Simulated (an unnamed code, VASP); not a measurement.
**In in VASP and in the unnamed code**

Contents of POSCAR:

```
In
1.0
    5.1661118089      0.0000000000      0.0000000000
   -2.5830559045      4.4739840653      0.0000000000
    0.0000000000      0.0000000000      3.1956720425
In
3
Direct
    1.0000000000      1.0000000000      0.0000000000
    0.3333333333      0.6666666667      0.5000000000
    0.6666666667      0.3333333333      0.5000000000
```

INCAR.step1

```
PREC = Accurate
ENCUT = 520
ISMEAR = -1
SIGMA = 0.1
LREAL = F
LASPH = T
NELM = 100
NBANDS = 26
GGA = PE
ALGO = Normal
EDIFF = 1E-4
LWAVE = T
LCHARG = F
```

INCAR.step2

```
PREC = Accurate
ENCUT = 520
EDIFF = 1E-7
ISMEAR = -1
SIGMA = 0.1
LREAL = F
LASPH = T
NELM = 100
ALGO = Normal
ISIF = 2
LWAVE = F
LCHARG = F
METAGGA = R2SCAN
LMIXTAU = T
NBANDS = 26
ISTART = 1
```

Contents of KPOINTS:

```
regular mesh
0
Gamma
  8 8 11
```

Input for the unnamed code:

```yaml
crystal:
  lattice:
    - [5.1661118089, 0.0, 0.0]
    - [-2.5830559045, 4.4739840653, 0.0]
    - [0.0, 0.0, 3.1956720425]
  atoms:
    - { symbol: In, position: [1.0, 1.0, 0.0] }
    - { symbol: In, position: [0.3333333333, 0.6666666667, 0.5] }
    - { symbol: In, position: [0.6666666667, 0.3333333333, 0.5] }
hamiltonian:
  xc: r2scan
  pseudopotentials:
    kind: paw
    paw:
      In: "pseudopotentials/In.paw"
basis:
  ecutwfc: 500
  fft_grid_basis: typed
kpoints:
  mp_grid: { grid: [8, 8, 11], shift: [0, 0, 0] }
magnetization:
  spin_polarized: false
scf:
  occupations: { method: fermi_dirac, width: 0.1 }
  lower_state_search: "off"
output:
  stress: true
```

Alike in both runs: task single point; functional r2SCAN; k mesh 8 × 8 × 11; occupations fermi-dirac, width 0.1 eV; no spin polarisation.

```csv
,VASP,unnamed code
version,VASP 6.6.1,unnamed code
potentials or method,"VASP PAW PBE potentials, release 64 (In_d)","plane waves (500 eV) with PAW, scalar-relativistic"
plane-wave cutoff (eV),520,500
valence electrons in the cell,39,39
```

|  | VASP | unnamed code | unnamed code less VASP |
| --- | --- | --- | --- |
| pressure (GPa) | 4.2 | 4.1 | -0.06 |
| traceless stress, the component that is largest in VASP (GPa) | -0.18 | -0.18 | +0.006 |

VASP's potentials were made for PBE, not for r2SCAN. The functional is the same, so the differences come from potentials, cutoffs and numerics.

Run times:

|  | VASP | unnamed code |
| --- | --- | --- |
| wall time | not given | 23 s |
| run on | 1 core | 1 thread |
| processor | Intel Xeon Platinum 8488C (Sapphire Rapids) | Intel Xeon Platinum 8259CL (Skylake/Cascade Lake) |
| launch command | `mpirun -np 1 vasp_std > vasp.out` | `dft run input.yaml --threads 1 --pin off --max-ram 3584MiB --backend cpu --events-out ev --progress --plain --runs-dir out` |

Each time is that of a single run on a host shared with other jobs, which can slow it. A run may also have computed things that aren't shown. The unnamed code was a development build.
